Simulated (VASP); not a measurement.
Runs of VASP 6.6.1 on MgSe. The structure is that of space group P-6m2 (No. 187), or close to it. The cells are those of the table. 

| cell | gap on the mesh (eV) |
| --- | --- |
| a = 4.635, b = 4.635, c = 28.000 Å, angles 90.0, 90.0, 120.0°, 2 atoms | (a) |
| a = 4.414, b = 4.414, c = 28.000 Å, angles 90.0, 90.0, 120.0°, 2 atoms | 2.40 |
| a = 3.862, b = 3.862, c = 28.000 Å, angles 90.0, 90.0, 120.0°, 2 atoms | 3.91 |
| a = 4.083, b = 4.083, c = 28.000 Å, angles 90.0, 90.0, 120.0°, 2 atoms | 3.38 |

Alike in all rows: task single point; level PBE+D3(BJ); potentials or basis VASP PAW PBE potentials, release 64 (Mg, Se); no spin polarisation; k mesh 6 × 6 × 1; cutoff (eV) 520; smearing gaussian 0.02 eV.

Task: Fill in the values left out.

Result: (a) 1.78.

A k mesh can miss the band edges, and the runs leave out spin-orbit coupling on Se.

Timing: 4 timed runs behind this (PBE+D3(BJ) single point; inputs of 2 atoms) took 74 s to 2.4 min of wall time each, on one MPI rank of Intel Xeon 8259CL or Intel Xeon 8481C. The hosts were shared with other jobs, which can slow a run.
